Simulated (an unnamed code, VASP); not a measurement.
## One calculation of Nb, two programs

Contents of INCAR:

```
ALGO = Normal
EDIFF = 1E-7
EDIFFG = -0.001
ENCUT = 500
GGA = PS
GGA_COMPAT = False
IBRION = 2
ISIF = 3
ISMEAR = -1
LASPH = True
LCHARG = False
LREAL = False
LWAVE = False
NELM = 120
NELMIN = 4
NSW = 80
PREC = Accurate
SIGMA = 0.15
```

The input KPOINTS:

```
k-points
0
Gamma
  16 16 16
```

POSCAR

```
Nb
1.0
   -1.6362360911      1.6362360911      1.6362360911
    1.6362360911     -1.6362360911      1.6362360911
    1.6362360911      1.6362360911     -1.6362360911
Nb
1
Direct
    0.0000000000      0.0000000000      0.0000000000
```

Input for the unnamed code:

```yaml
crystal:
  lattice:
    - [-1.6362360911, 1.6362360911, 1.6362360911]
    - [1.6362360911, -1.6362360911, 1.6362360911]
    - [1.6362360911, 1.6362360911, -1.6362360911]
  atoms:
    - { symbol: Nb, position: [0.0, 0.0, 0.0] }
basis:
  ecutwfc: 420
kpoints:
  mp_grid: { grid: [16, 16, 16] }
hamiltonian:
  xc: pbesol
  pseudopotentials: { kind: paw, paw: { folder: soft_1 } }
scf:
  occupations: { method: fermi_dirac, width: 0.15 }
output:
  forces: true
  stress: true
  eigenvalues: true
relax:
  adjacent_minimum: "off"
  f_tol: 0.001
  max_steps: 60
  cell: { stress_tol: 0.01 }
```

Alike in both runs: task relaxation of cell and atoms; functional PBEsol; k mesh 16 × 16 × 16; occupations fermi-dirac, width 0.15 eV; no spin polarisation.

|  | VASP | unnamed code |
| --- | --- | --- |
| version | VASP 6.6.1 | unnamed code |
| potentials or method | VASP PAW PBE potentials, release 64 (Nb_sv) | scalar-relativistic, plane waves, PAW |
| plane-wave cutoff (eV) | 500 | 420 |
| valence electrons in the cell | 13 | 13 |

VASP gave:

```
gap on the k mesh at the Fermi level, each at its own relaxed structure (eV)  : none
relaxed volume (Å³/atom)                                                      : 17.51
relaxed length of the cell vector where the two differ most in proportion (Å) : 2.834
```

Question: Which values does the unnamed code return?

Answer: gap on the k mesh at the Fermi level, each at its own relaxed structure (eV): none; relaxed volume (Å³/atom): 17.55; relaxed length of the cell vector where the two differ most in proportion (Å): 2.835.

VASP's potentials were made for PBE, not for PBEsol, and the unnamed code warns of the same on its side. A gap of «none» marks a metal or a gap that the smearing closes.

Time and hardware:

- unnamed code: 2.3 s of wall time on 4 threads of an Arm Neoverse V1, started by `dft run input.yaml --threads 4 --pin off --max-ram 10240MiB --backend cpu --events-out ev --progress --plain --runs-dir out`.

Each run was timed once on a host shared with other jobs, which can slow it. The unnamed code's time covers its whole relaxation, of 4 steps. The unnamed code was a development build. These times show the scale of the cost.
